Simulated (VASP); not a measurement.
# ZrSe2 in VASP: single point with LDA

Aim: the single point of ZrSe2 with LDA.

All numbers are computed with VASP 6.6.1; they aren't measurements. Logs are shortened: lines on timing, memory, paths and dates and some standing lists are left out, and cuts for length are marked.

## (1) The cell of the first run

The cell holds a slab with vacuum, 3 atoms: a = 3.756 Å, b = 3.756 Å, c = 26.360 Å, α = 90.00°, β = 90.00°, γ = 120.00°.

## (2) Single point, LDA

File INCAR:

```
SYSTEM = ZrSe2
ALGO = Normal ; DIPOL = 0.5 0.5 0.350
EDIFF = 1E-6 ; ENCUT = 400
GGA = CA ; GGA_COMPAT = .False.
IDIPOL = 3 ; ISIF = 2
ISMEAR = 0 ; LASPH = .True.
LCHARG = .False. ; LDIPOL = .True.
LREAL = .False. ; LWAVE = .False.
NBANDS = 19 ; NELM = 120
NELMDL = -8 ; PREC = Accurate
SIGMA = 0.04
```

File KPOINTS:

```
k-points
0
Gamma
  12 12 1
  0 0 0
```

File POSCAR:

```
ZrSe2
1.0
    3.7564976674      0.0000000000      0.0000000000
   -1.8782488337      3.2532224092      0.0000000000
    0.0000000000      0.0000000000     26.3600000000
Se Zr
2 1
Direct
    0.3333333333      0.6666666667      0.2915284954
    0.6666666667      0.3333333333      0.4090723281
    0.0000000000      0.0000000000      0.3501855887
```

Potentials or basis: VASP PAW LDA potentials, release 64 (Se, Zr_sv).

Run with:

```console
$ cat potpaw_LDA.64/Se/POTCAR potpaw_LDA.64/Zr_sv/POTCAR > POTCAR
$ mpirun -np 1 vasp_std > vasp.out
```

OUTCAR:

```text
SYSTEM = ZrSe2
   EDIFF = 1E-6
   ENCUT = 400
   GGA = CA
   ISIF = 2
   ISMEAR = 0
   LASPH = .True.
   LREAL = .False.
   NELM = 120
   NELMDL = -8
   PREC = Accurate

 ion  position               nearest neighbor table
   1  0.333  0.667  0.292-   3 2.66   3 2.66   3 2.66
   2  0.667  0.333  0.409-   3 2.67   3 2.67   3 2.67
   3  0.000  0.000  0.350-   1 2.66   1 2.66   1 2.66   2 2.67   2 2.67   2 2.67

  LATTYP: Found a hexagonal cell.
 ALAT       =     3.7564976674
 C/A-ratio  =     7.0171745956

  Lattice vectors:

 A1 = (   3.7564976674,   0.0000000000,   0.0000000000)
 A2 = (  -1.8782488337,   3.2532224092,   0.0000000000)
 A3 = (   0.0000000000,   0.0000000000,  26.3600000000)

Analysis of symmetry for initial positions (statically):
=====================================================================
 Subroutine PRICEL returns:
 Original cell was already a primitive cell.

 Routine SETGRP: Setting up the symmetry group for a
 hexagonal supercell.

 Subroutine GETGRP returns: Found  6 space group operations
 (whereof  6 operations were pure point group operations)
 out of a pool of 24 trial point group operations.

The static configuration has the point symmetry C_3v.

Analysis of symmetry for dynamics (positions and initial velocities):
=====================================================================
 Subroutine PRICEL returns:
 Original cell was already a primitive cell.

 Routine SETGRP: Setting up the symmetry group for a
 hexagonal supercell.

 Subroutine GETGRP returns: Found  6 space group operations
 (whereof  6 operations were pure point group operations)
 out of a pool of 24 trial point group operations.

The dynamic configuration has the point symmetry C_3v.

 Subroutine INISYM returns: Found  6 space group operations
 (whereof  6 operations are pure point group operations),
 and found     1 'primitive' translations

----------------------------------------------------------------------------------------

                                     Primitive cell

  volume of cell :     322.1382

  direct lattice vectors                    reciprocal lattice vectors
     3.756497667  0.000000000  0.000000000     0.266205410  0.153693765  0.000000000
    -1.878248834  3.253222409  0.000000000     0.000000000  0.307387530  0.000000000
     0.000000000  0.000000000 26.360000000     0.000000000  0.000000000  0.037936267

  length of vectors
     3.756497667  3.756497667 26.360000000     0.307387530  0.307387530  0.037936267

  position of ions in fractional coordinates (direct lattice)
     0.333333333  0.666666667  0.291528495
     0.666666667  0.333333333  0.409072328
     0.000000000  0.000000000  0.350185589

  ion indices of the primitive-cell ions
   primitive index   ion index
                 1           1
                 2           2
                 3           3

----------------------------------------------------------------------------------------

 KPOINTS: k-points

Automatic generation of k-mesh.
 Grid dimensions read from file:
 generate k-points for:   12   12    1

 Generating k-lattice:

  Cartesian coordinates                     Fractional coordinates (reciprocal lattice)
     0.022183784  0.012807814  0.000000000     0.083333333  0.000000000  0.000000000
     0.000000000  0.025615627  0.000000000     0.000000000  0.083333333  0.000000000
     0.000000000  0.000000000  0.037936267     0.000000000  0.000000000  1.000000000

  Length of vectors
     0.025615627  0.025615627  0.037936267

  Shift w.r.t. Gamma in fractional coordinates (k-lattice)
     0.000000000  0.000000000  0.000000000

 Subroutine IBZKPT returns following result:
 ===========================================

 Found     19 irreducible k-points:

 Following reciprocal coordinates:
            Coordinates               Weight
  0.000000  0.000000  0.000000      1.000000
  0.083333 -0.000000  0.000000      6.000000
  0.166667  0.000000  0.000000      6.000000
  0.250000 -0.000000  0.000000      6.000000
  0.333333  0.000000  0.000000      6.000000
  0.416667 -0.000000  0.000000      6.000000
[... 11 lines left out ...]
  0.333333  0.250000  0.000000     12.000000
  0.333333  0.333333  0.000000      2.000000
   k-points           NKPTS =     19   k-points in BZ     NKDIM =     19   number of bands    NBANDS=     19
   number of dos      NEDOS =    301   number of ions     NIONS =      3
   total plane-waves  NPLWV = 141120
   dimension x,y,z NGX =    28 NGY =   28 NGZ =  180
   dimension x,y,z NGXF=    56 NGYF=   56 NGZF=  360
   ions per type =               2   1
   NGX,Y,Z   is equivalent  to a cutoff of  12.39, 12.39, 11.35 a.u.
   NGXF,Y,Z  is equivalent  to a cutoff of  24.78, 24.78, 22.70 a.u.
 SYSTEM =  ZrSe2
   PREC   = accura    normal or accurate (medium, high low for compatibility)
   ISTART =      0    job   : 0-new  1-cont  2-samecut
   ICHARG =      2    charge: 1-file 2-atom 10-const
   ISPIN  =      1    spin polarized calculation?
   LNONCOLLINEAR =      F non collinear calculations
   LSORBIT =      F    spin-orbit coupling
   LASPH  =      T    aspherical Exc in radial PAW
   ENCUT  =  400.0 eV  29.40 Ry    5.42 a.u.   6.13  6.13 42.99*2*pi/ulx,y,z
   NELM   =    120;   NELMIN=  2; NELMDL= -8     # of ELM steps
   EDIFF  = 0.1E-05   stopping-criterion for ELM
   LREAL  =      F    real-space projection
   EDIFFG = 0.1E-04   stopping-criterion for IOM
   NSW    =      0    number of steps for IOM
   IBRION =     -1    ionic relax: 0-MD 1-quasi-New 2-CG
   NFREE  =      0    steps in history (QN), initial steepest desc. (CG)
   ISIF   =      2    stress and relaxation
   ISYM   =      2    0-nonsym 1-usesym 2-fastsym
   POTIM  = 0.5000    time-step for ionic-motion
   TEBEG  =    0.0;   TEEND  =   0.0 temperature during run
   PSTRESS=    0.0 pullay stress
   NELECT =      24.0000    total number of electrons
   NUPDOWN=      -1.0000    fix difference up-down
   EMIN   =  10.00;   EMAX   =-10.00  energy-range for DOS
   EFERMI =   0.00;   METHOD = LEGACY
   ISMEAR =     0;   SIGMA  =   0.04  broadening in eV -4-tet -1-fermi 0-gaus
   EFERMI_NEDOS =   21; number of points for ismear=-14 and -15
   IALGO  =     38    algorithm
   IMIX   =      4    mixing-type and parameters
     AMIX     =   0.40;   BMIX     =  1.00
     AMIX_MAG =   1.60;   BMIX_MAG =  1.00
  volume/ion in A,a.u.               =     107.38       724.63
  Fermi-wavevector in a.u.,A,eV,Ry     =   0.688860  1.301757  6.456352  0.474528
  Thomas-Fermi vector in A             =   1.769781
   LORBIT       =      0    0 simple, 1 ext, 2 COOP (PROOUT), +10 PAW based schemes
   GGA     = CA    functional components
   LHFCALC =     F    Hartree Fock is set to
   AEXX    =    0.0000 exact exchange contribution
   IVDW    =     0    specifies the selected vdW correction
   LEPSILON=     F    determine dielectric tensor
   LRPA    =     F    only Hartree local field effects (RPA)
 non-spin polarized calculation
 Gauss-broadening in eV      SIGMA  =   0.04
  energy-cutoff  :      400.00
  volume of cell :      322.14
 maximum number of plane-waves:      5894
 NGX is ok and might be reduce to    28
   NGX = 13   NGY = 13   NGZ = 85

 dipolmoment           0.000000      0.000000     -0.000001 electrons x Angstroem

 number of electron      24.0000002 magnetization

 dipolmoment           0.000000      0.000000      0.001005 electrons x Angstroem

 Free energy of the ion-electron system (eV)
  ---------------------------------------------------
  ext. energy  EPLUGINS =         0.00000000
  ---------------------------------------------------
  free energy    TOTEN  =       -21.46687771 eV

  energy without entropy =      -21.46687771  energy(sigma->0) =      -21.46687771

 E-fermi :  -3.2071     XC(G=0):  -2.6857

 val. band max:       -3.4042657363   @ k =   0.0000   0.0000   0.0000
 cond. band min:      -2.9837524053   @ k =   0.5000  -0.0000   0.0000
 fundamental gap:      0.4205133309
 Fermi energy:        -3.2071227754

 k-point     1 :       0.0000    0.0000    0.0000
  band No.  band energies     occupation
      1     -52.4653      2.00000
      2     -30.6906      2.00000
      3     -30.5662      2.00000
      4     -30.5662      2.00000
      5     -16.5141      2.00000
      6     -15.5368      2.00000
[... 11 lines left out ...]
     18       1.2947      0.00000
     19       1.8903      0.00000

 k-point     2 :       0.0833   -0.0000    0.0000
  band No.  band energies     occupation
      1     -52.4644      2.00000
      2     -30.6871      2.00000
      3     -30.5809      2.00000
      4     -30.5693      2.00000
      5     -16.4485      2.00000
      6     -15.5370      2.00000
[... 11 lines left out ...]
     18       1.4242      0.00000
     19       2.1105      0.00000

 k-point     3 :       0.1667    0.0000    0.0000
  band No.  band energies     occupation
      1     -52.4617      2.00000
      2     -30.6778      2.00000
      3     -30.6205      2.00000
      4     -30.5778      2.00000
      5     -16.2654      2.00000
      6     -15.5364      2.00000
[... 11 lines left out ...]
     18       2.0363      0.00000
     19       2.4797      0.00000

 k-point     4 :       0.2500   -0.0000    0.0000
  band No.  band energies     occupation
      1     -52.4580      2.00000
      2     -30.6766      2.00000
      3     -30.6624      2.00000
      4     -30.5893      2.00000
      5     -16.0095      2.00000
      6     -15.5269      2.00000
[... 11 lines left out ...]
     18       2.6002      0.00000
     19       2.9628      0.00000

 k-point     5 :       0.3333    0.0000    0.0000
  band No.  band energies     occupation
      1     -52.4543      2.00000
      2     -30.7281      2.00000
      3     -30.6509      2.00000
      4     -30.6008      2.00000
      5     -15.7783      2.00000
      6     -15.4709      2.00000
[... 11 lines left out ...]
     18       2.5608      0.00000
     19       3.4338      0.00000

 k-point     6 :       0.4167   -0.0000    0.0000
  band No.  band energies     occupation
      1     -52.4516      2.00000
      2     -30.7663      2.00000
      3     -30.6414      2.00000
      4     -30.6092      2.00000
      5     -15.6868      2.00000
      6     -15.3336      2.00000
[... 11 lines left out ...]
     18       2.1550      0.00000
     19       2.7777      0.00000

 k-point     7 :       0.5000   -0.0000    0.0000
  band No.  band energies     occupation
      1     -52.4506      2.00000
      2     -30.7803      2.00000
      3     -30.6379      2.00000
      4     -30.6123      2.00000
      5     -15.6722      2.00000
      6     -15.2594      2.00000
[... 11 lines left out ...]
     18       2.0617      0.00000
     19       2.6121      0.00000

 k-point     8 :       0.0833    0.0833    0.0000
  band No.  band energies     occupation
      1     -52.4625      2.00000
      2     -30.6807      2.00000
      3     -30.6073      2.00000
      4     -30.5758      2.00000
      5     -16.3239      2.00000
      6     -15.5370      2.00000
[... 146 lines left out ...]
 k-point    15 :       0.3333    0.1667    0.0000
  band No.  band energies     occupation
      1     -52.4506      2.00000
      2     -30.7520      2.00000
      3     -30.6433      2.00000
      4     -30.6361      2.00000
      5     -15.5750      2.00000
      6     -15.3679      2.00000
[... 11 lines left out ...]
     18       3.1567      0.00000
     19       3.5581      0.00000

 k-point    16 :       0.4167    0.1667    0.0000
  band No.  band energies     occupation
      1     -52.4498      2.00000
      2     -30.7612      2.00000
      3     -30.6468      2.00000
      4     -30.6352      2.00000
      5     -15.5678      2.00000
      6     -15.2986      2.00000
[... 11 lines left out ...]
     18       3.0689      0.00000
     19       3.3813      0.00000

 k-point    17 :       0.2500    0.2500    0.0000
  band No.  band energies     occupation
      1     -52.4506      2.00000
      2     -30.7384      2.00000
      3     -30.6563      2.00000
      4     -30.6371      2.00000
      5     -15.4875      2.00000
      6     -15.4591      2.00000
[... 11 lines left out ...]
     18       3.7317      0.00000
     19       3.8217      0.00000

 k-point    18 :       0.3333    0.2500    0.0000
  band No.  band energies     occupation
      1     -52.4493      2.00000
      2     -30.7399      2.00000
      3     -30.6771      2.00000
      4     -30.6336      2.00000
      5     -15.4726      2.00000
      6     -15.3562      2.00000
[... 11 lines left out ...]
     18       3.7884      0.00000
     19       3.9498      0.00000

 k-point    19 :       0.3333    0.3333    0.0000
  band No.  band energies     occupation
      1     -52.4488      2.00000
      2     -30.7130      2.00000
      3     -30.7125      2.00000
      4     -30.6321      2.00000
      5     -15.4024      2.00000
      6     -15.3846      2.00000
[... 11 lines left out ...]
     18       3.9748      0.00000
     19       4.5520      0.00000

------------------------ aborting loop because EDIFF is reached ----------------------------------------

 vacuum level on the upper side and lower side of the slab       (xc-potential included)         0.000        -0.014

  FORCE on cell =-STRESS in cart. coord.  units (eV):
  Direction    XX          YY          ZZ          XY          YZ          ZX
  --------------------------------------------------------------------------------------
  -------------------------------------------------------------------------------------
  Total       -0.7709173     -0.7709173     -0.0319523      0.0000000      0.0000000     -0.0000000
  in kB       -3.8342117     -3.8342117     -0.1589169      0.0000000      0.0000000     -0.0000000
  external PRESSURE =      -2.6091134 kB  Pullay stress =       0.0000000 kB

 VOLUME and BASIS-vectors are now :
 -----------------------------------------------------------------------------
  energy-cutoff  :      400.00
  volume of cell :      322.14
      direct lattice vectors                 reciprocal lattice vectors
     3.756497667  0.000000000  0.000000000     0.266205410  0.153693765  0.000000000
    -1.878248834  3.253222409  0.000000000     0.000000000  0.307387530  0.000000000
     0.000000000  0.000000000 26.360000000     0.000000000  0.000000000  0.037936267

 POSITION                                       TOTAL-FORCE (eV/Angst)
 -----------------------------------------------------------------------------------
     -0.00000      2.16881      7.68469        -0.000000     -0.000000     -0.024275
      1.87825      1.08441     10.78315         0.000000     -0.000000     -0.016854
      0.00000      0.00000      9.23089        -0.000000      0.000000      0.041129
 -----------------------------------------------------------------------------------
    total drift:                               -0.000000      0.000000     -0.000279

  FREE ENERGIE OF THE ION-ELECTRON SYSTEM (eV)
  ---------------------------------------------------
  free  energy   TOTEN  =       -21.4668777135 eV

  energy  without entropy=      -21.4668777135  energy(sigma->0) =      -21.46687771

 vacuum level on the upper side and lower side of the slab         2.376         2.362
```

It took 3 min on 1 thread of Intel Xeon 8481C, shared host; peak memory 0.31 GiB.

Results:

```
Free energy            : -21.4669 eV
Largest force          : 0.041 eV/Å
Band gap on the k mesh : 0.42 eV (least direct gap 1.03 eV)
```

Forces on the atoms (eV/Å):
```
Se   0.000  0.000 -0.024
Se   0.000  0.000 -0.017
Zr   0.000  0.000  0.041
```

Levels at points of the mesh, in eV from the valence-band top:
| k point | band 8 | band 9 | band 10 | band 11 | band 12 | band 13 | band 14 | band 15 | band 16 | band 17 |
| --- | --- | --- | --- | --- | --- | --- | --- | --- | --- | --- |
| (0.00, 0.00, 0.00) | -2.66 | -2.66 | -1.19 | 0.00 | 0.00 | 1.03 | 1.03 | 1.71 | 4.54 | 4.70 |
| (0.50, 0.00, 0.00) | -3.25 | -2.63 | -2.56 | -1.52 | -1.09 | 0.42 | 2.59 | 2.95 | 4.96 | 5.40 |

Caveat: semilocal functionals underestimate gaps, and a narrow one can read as zero.
